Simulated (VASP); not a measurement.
# WS2 in VASP: single point with r2SCAN

Aim: the single point of WS2 with r2SCAN.

Everything below comes from runs of VASP 6.6.1. Logs are shortened: lines on timing, memory, paths and dates and some standing lists are left out, and cuts for length are marked.

**1. The cell of the first run**

The cell holds a slab with vacuum, 3 atoms: a = 3.181 Å, b = 3.181 Å, c = 21.540 Å, α = 90.00°, β = 90.00°, γ = 120.00°.

**2. Single point, r2SCAN**

File POSCAR:

```
WS2
1.0
    3.1811745575      0.0000000000      0.0000000000
   -1.5905872787      2.7549779807      0.0000000000
    0.0000000000      0.0000000000     21.5400000000
S W
2 1
Direct
    0.6666666667      0.3333333333      0.3494905566
    0.6666666667      0.3333333333      0.4943495070
    0.3333333333      0.6666666667      0.4219114963
```

File INCAR.step1:

```
ALGO = Normal
DIPOL = 0.5 0.5 0.422
EDIFF = 1E-5
ENCUT = 440
GGA = PE
GGA_COMPAT = False
IDIPOL = 3
ISMEAR = 0
LASPH = True
LCHARG = False
LDIPOL = True
LREAL = False
LWAVE = True
NBANDS = 20
NELM = 120
NELMDL = -8
PREC = Accurate
SIGMA = 0.04
```

File INCAR.step2:

```
ALGO = Normal
DIPOL = 0.5 0.5 0.422
EDIFF = 1E-6
ENCUT = 440
GGA_COMPAT = False
IDIPOL = 3
ISIF = 2
ISMEAR = 0
ISTART = 1
LASPH = True
LCHARG = False
LDIPOL = True
LMIXTAU = True
LREAL = False
LWAVE = False
METAGGA = R2SCAN
NBANDS = 20
NELM = 120
PREC = Accurate
SIGMA = 0.04
```

File KPOINTS:

```
k-points
0
Gamma
  12 12 1
```

Potentials or basis: VASP PAW PBE potentials, release 64 (S, W_sv).

Started as:

```console
cat potpaw_PBE.64/S/POTCAR potpaw_PBE.64/W_sv/POTCAR > POTCAR
cp INCAR.step1 INCAR
mpirun -np 1 vasp_std > vasp.out
cp INCAR.step2 INCAR
mpirun -np 1 vasp_std > vasp.out
```

OUTCAR:

```text
EDIFF = 1E-6
   ENCUT = 440
   ISIF = 2
   ISMEAR = 0
   ISTART = 1
   LASPH = True
   LREAL = False
   METAGGA = R2SCAN
   NELM = 120
   PREC = Accurate

 ion  position               nearest neighbor table
   1  0.667  0.333  0.349-   3 2.41   3 2.41   3 2.41
   2  0.667  0.333  0.494-   3 2.41   3 2.41   3 2.41
   3  0.333  0.667  0.422-   1 2.41   1 2.41   1 2.41   2 2.41   2 2.41   2 2.41

  LATTYP: Found a hexagonal cell.
 ALAT       =     3.1811745575
 C/A-ratio  =     6.7710839536

  Lattice vectors:

 A1 = (   3.1811745575,   0.0000000000,   0.0000000000)
 A2 = (  -1.5905872787,   2.7549779807,   0.0000000000)
 A3 = (   0.0000000000,   0.0000000000,  21.5400000000)

Analysis of symmetry for initial positions (statically):
=====================================================================
 Subroutine PRICEL returns:
 Original cell was already a primitive cell.

 Routine SETGRP: Setting up the symmetry group for a
 hexagonal supercell.

 Subroutine GETGRP returns: Found  6 space group operations
 (whereof  6 operations were pure point group operations)
 out of a pool of 24 trial point group operations.

The static configuration has the point symmetry C_3v.

Analysis of symmetry for dynamics (positions and initial velocities):
=====================================================================
 Subroutine PRICEL returns:
 Original cell was already a primitive cell.

 Routine SETGRP: Setting up the symmetry group for a
 hexagonal supercell.

 Subroutine GETGRP returns: Found  6 space group operations
 (whereof  6 operations were pure point group operations)
 out of a pool of 24 trial point group operations.

The dynamic configuration has the point symmetry C_3v.

 Subroutine INISYM returns: Found  6 space group operations
 (whereof  6 operations are pure point group operations),
 and found     1 'primitive' translations

----------------------------------------------------------------------------------------

                                     Primitive cell

  volume of cell :     188.7780

  direct lattice vectors                    reciprocal lattice vectors
     3.181174557  0.000000000  0.000000000     0.314349301  0.181489654  0.000000000
    -1.590587279  2.754977981  0.000000000     0.000000000  0.362979308  0.000000000
     0.000000000  0.000000000 21.540000000     0.000000000  0.000000000  0.046425255

  length of vectors
     3.181174557  3.181174558 21.540000000     0.362979308  0.362979308  0.046425255

  position of ions in fractional coordinates (direct lattice)
     0.666666667  0.333333333  0.349490557
     0.666666667  0.333333333  0.494349507
     0.333333333  0.666666667  0.421911496

  ion indices of the primitive-cell ions
   primitive index   ion index
                 1           1
                 2           2
                 3           3

----------------------------------------------------------------------------------------

 KPOINTS: k-points

Automatic generation of k-mesh.
 Grid dimensions read from file:
 generate k-points for:   12   12    1

 Generating k-lattice:

  Cartesian coordinates                     Fractional coordinates (reciprocal lattice)
     0.026195775  0.015124138  0.000000000     0.083333333  0.000000000  0.000000000
     0.000000000  0.030248276  0.000000000     0.000000000  0.083333333  0.000000000
     0.000000000  0.000000000  0.046425255     0.000000000  0.000000000  1.000000000

  Length of vectors
     0.030248276  0.030248276  0.046425255

  Shift w.r.t. Gamma in fractional coordinates (k-lattice)
     0.000000000  0.000000000  0.000000000

 Subroutine IBZKPT returns following result:
 ===========================================

 Found     19 irreducible k-points:

 Following reciprocal coordinates:
            Coordinates               Weight
  0.000000  0.000000  0.000000      1.000000
  0.083333  0.000000  0.000000      6.000000
  0.166667 -0.000000  0.000000      6.000000
  0.250000  0.000000  0.000000      6.000000
  0.333333  0.000000  0.000000      6.000000
  0.416667  0.000000  0.000000      6.000000
[... 11 lines left out ...]
  0.333333  0.250000  0.000000     12.000000
  0.333333  0.333333  0.000000      2.000000
   k-points           NKPTS =     19   k-points in BZ     NKDIM =     19   number of bands    NBANDS=     20
   number of dos      NEDOS =    301   number of ions     NIONS =      3
   total plane-waves  NPLWV =  86400
   dimension x,y,z NGX =    24 NGY =   24 NGZ =  150
   dimension x,y,z NGXF=    48 NGYF=   48 NGZF=  300
   ions per type =               2   1
   NGX,Y,Z   is equivalent  to a cutoff of  12.54, 12.54, 11.58 a.u.
   NGXF,Y,Z  is equivalent  to a cutoff of  25.08, 25.08, 23.15 a.u.
 SYSTEM =  unknown system
   PREC   = accura    normal or accurate (medium, high low for compatibility)
   ISTART =      1    job   : 0-new  1-cont  2-samecut
   ICHARG =      0    charge: 1-file 2-atom 10-const
   ISPIN  =      1    spin polarized calculation?
   LNONCOLLINEAR =      F non collinear calculations
   LSORBIT =      F    spin-orbit coupling
   LASPH  =      T    aspherical Exc in radial PAW
   ENCUT  =  440.0 eV  32.34 Ry    5.69 a.u.   5.44  5.44 36.84*2*pi/ulx,y,z
   NELM   =    120;   NELMIN=  2; NELMDL=  0     # of ELM steps
   EDIFF  = 0.1E-05   stopping-criterion for ELM
   LREAL  =      F    real-space projection
   EDIFFG = 0.1E-04   stopping-criterion for IOM
   NSW    =      0    number of steps for IOM
   IBRION =     -1    ionic relax: 0-MD 1-quasi-New 2-CG
   NFREE  =      0    steps in history (QN), initial steepest desc. (CG)
   ISIF   =      2    stress and relaxation
   ISYM   =      2    0-nonsym 1-usesym 2-fastsym
   POTIM  = 0.5000    time-step for ionic-motion
   TEBEG  =    0.0;   TEEND  =   0.0 temperature during run
   PSTRESS=    0.0 pullay stress
   NELECT =      26.0000    total number of electrons
   NUPDOWN=      -1.0000    fix difference up-down
   EMIN   =  10.00;   EMAX   =-10.00  energy-range for DOS
   EFERMI =   0.00;   METHOD = LEGACY
   ISMEAR =     0;   SIGMA  =   0.04  broadening in eV -4-tet -1-fermi 0-gaus
   EFERMI_NEDOS =   21; number of points for ismear=-14 and -15
   IALGO  =     38    algorithm
   IMIX   =      4    mixing-type and parameters
     AMIX     =   0.40;   BMIX     =  1.00
     AMIX_MAG =   1.60;   BMIX_MAG =  1.00
  volume/ion in A,a.u.               =      62.93       424.65
  Fermi-wavevector in a.u.,A,eV,Ry     =   0.845439  1.597648  9.724992  0.714767
  Thomas-Fermi vector in A             =   1.960627
   LORBIT       =      0    0 simple, 1 ext, 2 COOP (PROOUT), +10 PAW based schemes
   METAGGA = R2SCAN    functional components
   LHFCALC =     F    Hartree Fock is set to
   AEXX    =    0.0000 exact exchange contribution
   IVDW    =     0    specifies the selected vdW correction
   LEPSILON=     F    determine dielectric tensor
   LRPA    =     F    only Hartree local field effects (RPA)
 non-spin polarized calculation
 Gauss-broadening in eV      SIGMA  =   0.04
  energy-cutoff  :      440.00
  volume of cell :      188.78
 maximum number of plane-waves:      4025
 NGX is ok and might be reduce to    24
   NGX = 11   NGY = 11   NGZ = 73

 number of electron      25.9999999 magnetization

 dipolmoment           0.000000      0.000000     -0.000037 electrons x Angstroem

 Free energy of the ion-electron system (eV)
  ---------------------------------------------------
  ext. energy  EPLUGINS =         0.00000000
  ---------------------------------------------------
  free energy    TOTEN  =       -70.04031055 eV

  energy without entropy =      -70.04031055  energy(sigma->0) =      -70.04031055

 E-fermi :  -1.9044     XC(G=0):  -3.6524

 val. band max:       -2.3378138235   @ k =   0.0000   0.0000   0.0000
 cond. band min:      -0.4198769137   @ k =   0.3333   0.3333   0.0000
 fundamental gap:      1.9179369097
 Fermi energy:        -1.9043501462

 k-point     1 :       0.0000    0.0000    0.0000
  band No.  band energies     occupation
      1     -78.3050      2.00000
      2     -41.8917      2.00000
      3     -41.7376      2.00000
      4     -41.7376      2.00000
      5     -17.8286      2.00000
      6     -16.0936      2.00000
[... 12 lines left out ...]
     19       3.5939      0.00000
     20       3.6390      0.00000

 k-point     2 :       0.0833    0.0000    0.0000
  band No.  band energies     occupation
      1     -78.3037      2.00000
      2     -41.8872      2.00000
      3     -41.7621      2.00000
      4     -41.7432      2.00000
      5     -17.7094      2.00000
      6     -16.0512      2.00000
[... 12 lines left out ...]
     19       3.7764      0.00000
     20       3.9105      0.00000

 k-point     3 :       0.1667   -0.0000    0.0000
  band No.  band energies     occupation
      1     -78.3002      2.00000
      2     -41.8749      2.00000
      3     -41.8287      2.00000
      4     -41.7587      2.00000
      5     -17.3704      2.00000
      6     -15.9312      2.00000
[... 12 lines left out ...]
     19       4.1791      0.00000
     20       4.4741      0.00000

 k-point     4 :       0.2500    0.0000    0.0000
  band No.  band energies     occupation
      1     -78.2954      2.00000
      2     -41.9184      2.00000
      3     -41.8579      2.00000
      4     -41.7798      2.00000
      5     -16.8677      2.00000
      6     -15.7553      2.00000
[... 314 lines left out ...]
 k-point    18 :       0.3333    0.2500    0.0000
  band No.  band energies     occupation
      1     -78.2840      2.00000
      2     -42.0326      2.00000
      3     -41.9254      2.00000
      4     -41.8178      2.00000
      5     -15.4013      2.00000
      6     -15.2253      2.00000
[... 12 lines left out ...]
     19       5.8404      0.00000
     20       7.4125      0.00000

 k-point    19 :       0.3333    0.3333    0.0000
  band No.  band energies     occupation
      1     -78.2833      2.00000
      2     -42.0042      2.00000
      3     -41.9687      2.00000
      4     -41.8155      2.00000
      5     -15.3063      2.00000
      6     -15.1838      2.00000
[... 12 lines left out ...]
     19       5.1117      0.00000
     20       7.6229      0.00000

------------------------ aborting loop because EDIFF is reached ----------------------------------------

 vacuum level on the upper side and lower side of the slab       (xc-potential included)        -0.225        -0.224

  FORCE on cell =-STRESS in cart. coord.  units (eV):
  Direction    XX          YY          ZZ          XY          YZ          ZX
  --------------------------------------------------------------------------------------
  -------------------------------------------------------------------------------------
  Total        0.0217045      0.0217045     -0.0772576      0.0000000     -0.0000000      0.0000000
  in kB        0.1842084      0.1842084     -0.6556932      0.0000000     -0.0000000      0.0000000
  external PRESSURE =      -0.0957588 kB  Pullay stress =       0.0000000 kB

 VOLUME and BASIS-vectors are now :
 -----------------------------------------------------------------------------
  energy-cutoff  :      440.00
  volume of cell :      188.78
      direct lattice vectors                 reciprocal lattice vectors
     3.181174557  0.000000000  0.000000000     0.314349301  0.181489654  0.000000000
    -1.590587279  2.754977981  0.000000000     0.000000000  0.362979308  0.000000000
     0.000000000  0.000000000 21.540000000     0.000000000  0.000000000  0.046425255

 POSITION                                       TOTAL-FORCE (eV/Angst)
 -----------------------------------------------------------------------------------
      1.59059      0.91833      7.52803        -0.000000      0.000000     -0.002235
      1.59059      0.91833     10.64829        -0.000000      0.000000     -0.004155
     -0.00000      1.83665      9.08797         0.000000     -0.000000      0.006391
 -----------------------------------------------------------------------------------
    total drift:                               -0.000000      0.000001      0.000280

  FREE ENERGIE OF THE ION-ELECTRON SYSTEM (eV)
  ---------------------------------------------------
  free  energy   TOTEN  =       -70.0403105518 eV

  energy  without entropy=      -70.0403105518  energy(sigma->0) =      -70.04031055

 vacuum level on the upper side and lower side of the slab         3.324         3.329
```

Run time: 3.2 min. Hardware: 1 thread of Intel Xeon 8481C, shared host; peak memory 0.33 GiB.

Results:

```
Free energy            : -70.0403 eV
Largest force          : 0.006 eV/Å
Band gap on the k mesh : 1.92 eV (least direct gap 1.93 eV)
```

Forces on the atoms (eV/Å):
```
S    0.000  0.000 -0.002
S    0.000  0.000 -0.004
W    0.000  0.000  0.006
```

Caveat: the PAW data sets were made with another functional, which shifts forces and pressure a little; spin-orbit coupling is left out, which moves the levels of the heavy elements.
